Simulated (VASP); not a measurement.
# FeSi2 (P4/mmm) in VASP: further runs

Runs on FeSi2. Level: PBEsol. Tasks: relaxation of shape and atoms at fixed volume, relaxation of the atoms.

Everything below comes from runs of VASP 6.6.1. Logs are shortened: lines on timing, memory, paths and dates and some standing lists are left out, and cuts for length are marked.

## (1) The cell of the first run

The structure is tetragonal, space group P4/mmm (No. 123). Conventional cell: a = 2.697 Å, b = 2.697 Å, c = 5.139 Å, α = 90.00°, β = 90.00°, γ = 90.00°. Within 3.1 Å of Fe (site symmetry 4/mmm) lie 8 Si at 2.36 Å and 4 Fe at 2.70 Å. Within 3.1 Å of Si (site symmetry 4mm) lie 6 Si at 2.35 to 2.79 Å and 4 Fe at 2.36 Å.

## (2) Relaxation of shape and atoms at fixed volume, PBEsol (12.46 Å³/atom)

The input, INCAR:

```
PREC = Accurate ; ENCUT = 600
EDIFF = 1E-6 ; ISMEAR = -1
SIGMA = 0.15 ; LREAL = F
LASPH = T ; NELM = 60
ALGO = Normal ; ISIF = 4
LWAVE = F ; LCHARG = F
GGA = PS ; IBRION = 2
NSW = 80 ; EDIFFG = -0.001
```

The input, KPOINTS:

```
Automatic mesh
0
Gamma
  16 16 8
```

The input, POSCAR:

```
FeSi2
1.0
    2.6971271400      0.0000000000      0.0000000000
    0.0000000000      2.6971271400      0.0000000000
    0.0000000000      0.0000000000      5.1385754190
Fe Si
1 2
Direct
    0.0000000000      0.0000000000      0.0000000000
    0.5000000000      0.5000000000      0.2716124498
    0.5000000000      0.5000000000      0.7283875502
```

Potentials or basis: VASP PAW PBE potentials, release 64 (Fe, Si).

On the command line:

```console
$ cat potpaw_PBE.64/Fe/POTCAR potpaw_PBE.64/Si/POTCAR > POTCAR
$ mpirun -np 1 vasp_std > vasp.out
```

OUTCAR:

```text
PREC = Accurate
   ENCUT = 600
   EDIFF = 1E-6
   ISMEAR = -1
   LREAL = F
   LASPH = T
   NELM = 60
   ISIF = 4
   GGA = PS
   IBRION = 2
   NSW = 80
   EDIFFG = -0.001

 ion  position               nearest neighbor table
   1  0.000  0.000  0.000-   2 2.36   3 2.36   2 2.36   3 2.36   2 2.36   3 2.36   2 2.36   3 2.36

   2  0.500  0.500  0.272-   3 2.35   1 2.36   1 2.36   1 2.36   1 2.36   3 2.79
   3  0.500  0.500  0.728-   2 2.35   1 2.36   1 2.36   1 2.36   1 2.36   2 2.79

  LATTYP: Found a simple tetragonal cell.
 ALAT       =     2.6971271400
 C/A-ratio  =     1.9052032597

  Lattice vectors:

 A1 = (   2.6971271400,   0.0000000000,   0.0000000000)
 A2 = (   0.0000000000,   2.6971271400,   0.0000000000)
 A3 = (   0.0000000000,   0.0000000000,   5.1385754190)

Analysis of symmetry for initial positions (statically):
=====================================================================
 Subroutine PRICEL returns:
 Original cell was already a primitive cell.

 Routine SETGRP: Setting up the symmetry group for a
 simple tetragonal supercell.

 Subroutine GETGRP returns: Found 16 space group operations
 (whereof 16 operations were pure point group operations)
 out of a pool of 16 trial point group operations.

The static configuration has the point symmetry D_4h.

Analysis of symmetry for dynamics (positions and initial velocities):
=====================================================================
 Subroutine PRICEL returns:
 Original cell was already a primitive cell.

 Routine SETGRP: Setting up the symmetry group for a
 simple tetragonal supercell.

 Subroutine GETGRP returns: Found 16 space group operations
 (whereof 16 operations were pure point group operations)
 out of a pool of 16 trial point group operations.

The dynamic configuration has the point symmetry D_4h.

 Subroutine INISYM returns: Found 16 space group operations
 (whereof 16 operations are pure point group operations),
 and found     1 'primitive' translations

----------------------------------------------------------------------------------------

                                     Primitive cell

  volume of cell :      37.3805

  direct lattice vectors                    reciprocal lattice vectors
     2.697127140  0.000000000  0.000000000     0.370764872  0.000000000  0.000000000
     0.000000000  2.697127140  0.000000000     0.000000000  0.370764872  0.000000000
     0.000000000  0.000000000  5.138575419     0.000000000  0.000000000  0.194606466

  length of vectors
     2.697127140  2.697127140  5.138575419     0.370764872  0.370764872  0.194606466

[... 106 lines left out ...]
   LORBIT       =      0    0 simple, 1 ext, 2 COOP (PROOUT), +10 PAW based schemes
   GGA     = PS    functional components
   LHFCALC =     F    Hartree Fock is set to
   AEXX    =    0.0000 exact exchange contribution
   IVDW    =     0    specifies the selected vdW correction
   LEPSILON=     F    determine dielectric tensor
   LRPA    =     F    only Hartree local field effects (RPA)
 conjugate gradient relaxation of ions
 non-spin polarized calculation
  energy-cutoff  :      600.00
  volume of cell :       37.38
 maximum number of plane-waves:      1268
 NGX is ok and might be reduce to    24
   NGX = 11   NGY = 11   NGZ = 21

--------------------------------------- Ionic step        1  -------------------------------------------

 number of electron      16.0000001 magnetization

 Free energy of the ion-electron system (eV)
  ---------------------------------------------------
  ext. energy  EPLUGINS =         0.00000000
  ---------------------------------------------------
  free energy    TOTEN  =       -21.98465314 eV

  energy without entropy =      -21.89913624  energy(sigma->0) =      -21.94189469

------------------------ aborting loop because EDIFF is reached ----------------------------------------

  FORCE on cell =-STRESS in cart. coord.  units (eV):
  Direction    XX          YY          ZZ          XY          YZ          ZX
  --------------------------------------------------------------------------------------
  -------------------------------------------------------------------------------------
  Total       -0.7478207     -0.7478207     -0.8999134      0.0000000      0.0000000     -0.0000000
  in kB      -32.0525438    -32.0525438    -38.5714293      0.0000000      0.0000000     -0.0000000
  external PRESSURE =     -34.2255056 kB  Pullay stress =       0.0000000 kB
[... 209 lines left out ...]
--------------------------------------- Ionic step        7  -------------------------------------------

 number of electron      16.0000001 magnetization

 Free energy of the ion-electron system (eV)
  ---------------------------------------------------
  ext. energy  EPLUGINS =         0.00000000
  ---------------------------------------------------
  free energy    TOTEN  =       -21.98498412 eV

  energy without entropy =      -21.89878746  energy(sigma->0) =      -21.94188579

 E-fermi :   9.7062     XC(G=0): -12.0239

 val. band max:        9.7055117509   @ k =   0.3750   0.2500   0.0000
 cond. band min:       9.7115297769   @ k =   0.3125   0.2500   0.0000
 fundamental gap:      0.0060180260
 Fermi energy:         9.7061935356

 k-point     1 :       0.0000    0.0000    0.0000
  band No.  band energies     occupation
      1      -4.0903      2.00000
      2       0.6752      2.00000
      3       1.8710      2.00000
      4       6.2438      2.00000
      5       8.1723      1.99993
      6       8.2833      1.99985
      7       8.2833      1.99985
      8       9.1332      1.95709
      9      14.2250      0.00000
     10      14.2250      0.00000
     11      16.3180      0.00000
     12      16.8844      0.00000
[... 331 lines left out ...]
 k-point    24 :       0.5000    0.1250    0.0000
  band No.  band energies     occupation
      1       0.0834      2.00000
      2       2.1778      2.00000
      3       3.0909      2.00000
      4       5.2671      2.00000
      5       5.8866      2.00000
      6       6.9264      2.00000
      7       7.8316      1.99999
      8       9.0123      1.98060
      9       9.8724      0.49640
     10      11.2050      0.00009
     11      12.1299      0.00000
     12      14.9967      0.00000

 [... further k-points ...]

------------------------ aborting loop because EDIFF is reached ----------------------------------------

  FORCE on cell =-STRESS in cart. coord.  units (eV):
  Direction    XX          YY          ZZ          XY          YZ          ZX
  --------------------------------------------------------------------------------------
  -------------------------------------------------------------------------------------
  Total       -0.7586586     -0.7586586     -0.7573214      0.0000000      0.0000000     -0.0000000
  in kB      -32.5170692    -32.5170692    -32.4597564      0.0000000      0.0000000     -0.0000000
  external PRESSURE =     -32.4979649 kB  Pullay stress =       0.0000000 kB
[... 18 lines left out ...]
  FREE ENERGIE OF THE ION-ELECTRON SYSTEM (eV)
  ---------------------------------------------------
  free  energy   TOTEN  =       -21.9849841206 eV

  energy  without entropy=      -21.8987874569  energy(sigma->0) =      -21.94188579

 reached required accuracy - stopping structural energy minimisation
```

OSZICAR:

```text
N       E                     dE             d eps       ncg     rms          rms(c)
DAV:   1     0.732238969509E+02    0.73224E+02   -0.78915E+03  5400   0.151E+03
DAV:   2    -0.185938798442E+02   -0.91818E+02   -0.84372E+02  5420   0.264E+02
DAV:   3    -0.236452090235E+02   -0.50513E+01   -0.48099E+01  7100   0.687E+01
[... 37 lines left out ...]
DAV:   1    -0.219849841880E+02    0.33028E-06   -0.36057E-06  5736   0.207E-02    0.241E-03
DAV:   2    -0.219849842639E+02   -0.75902E-07   -0.92544E-07  3052   0.260E-02
   6 F= -.21984984E+02 E0= -.21941894E+02  d E =-.428463E-05
       N       E                     dE             d eps       ncg     rms          rms(c)
DAV:   1    -0.219849840857E+02    0.10238E-06   -0.12004E-06  2884   0.202E-02    0.812E-04
DAV:   2    -0.219849841206E+02   -0.34912E-07   -0.23658E-07  2760   0.579E-03
   7 F= -.21984984E+02 E0= -.21941886E+02  d E =-.414126E-05
```

CONTCAR:

```text
FeSi2
   1.00000000000000
     2.6994703575863550    0.0000000000000000   -0.0000000000000000
     0.0000000000000000    2.6994703575863550    0.0000000000000000
    -0.0000000000000000    0.0000000000000000    5.1296584295046106
  Fe              Si
     1     2
Direct
     0.0000000000000000    0.0000000000000000    0.0000000000000000
     0.5000000000000000    0.5000000000000000    0.2710574273992676
     0.5000000000000000    0.5000000000000000    0.7289425726007326

  0.00000000E+00  0.00000000E+00  0.00000000E+00
  0.00000000E+00  0.00000000E+00  0.00000000E+00
  0.00000000E+00  0.00000000E+00  0.00000000E+00
```

Run time: 7 min. Hardware: 1 thread of Intel Xeon 8259CL, shared host; peak memory 0.28 GiB.

What came out:

| Quantity | Value |
| --- | --- |
| Free energy | -21.9850 eV |
| Energy gained by relaxing | 0.1 meV/atom |
| Ionic steps | 7 |
| Pressure after relaxing | -3.2 GPa |
| Band gap on the k mesh | zero (bands 8 and 9 overlap by 0.33 eV) |

The path:
| step | energy change (eV) | largest force (eV/Å) | pressure (GPa) | volume (Å³) |
| --- | --- | --- | --- | --- |
| 1 | 0.0000 | 0.0695 | -3.42 | 37.38 |
| 2 | -0.0003 | 0.0159 | -3.27 | 37.38 |
| 3 | -0.0003 | 0.0094 | -3.55 | 37.38 |
| 4 | -0.0003 | 0.0055 | -3.26 | 37.38 |
| 5 | -0.0003 | 0.0008 | -3.29 | 37.38 |
| 6 | -0.0003 | 0.0011 | -3.38 | 37.38 |
| 7 | -0.0003 | 0.0000 | -3.25 | 37.38 |

Final structure:
```xyz
3
Lattice="2.6995 0.0000 0.0000 0.0000 2.6995 0.0000 0.0000 0.0000 5.1297" Properties=species:S:1:pos:R:3 pbc="T T T"
Fe    0.0000    0.0000    0.0000
Si    1.3497    1.3497    1.3904
Si    1.3497    1.3497    3.7392
```

Caveat: the PAW data sets were made with another functional, which shifts forces and pressure a little; the run has no spin polarisation. Spin polarisation is off, so any magnetic state and its effect on volume and gap are missing.

[end of part 1 of 2]
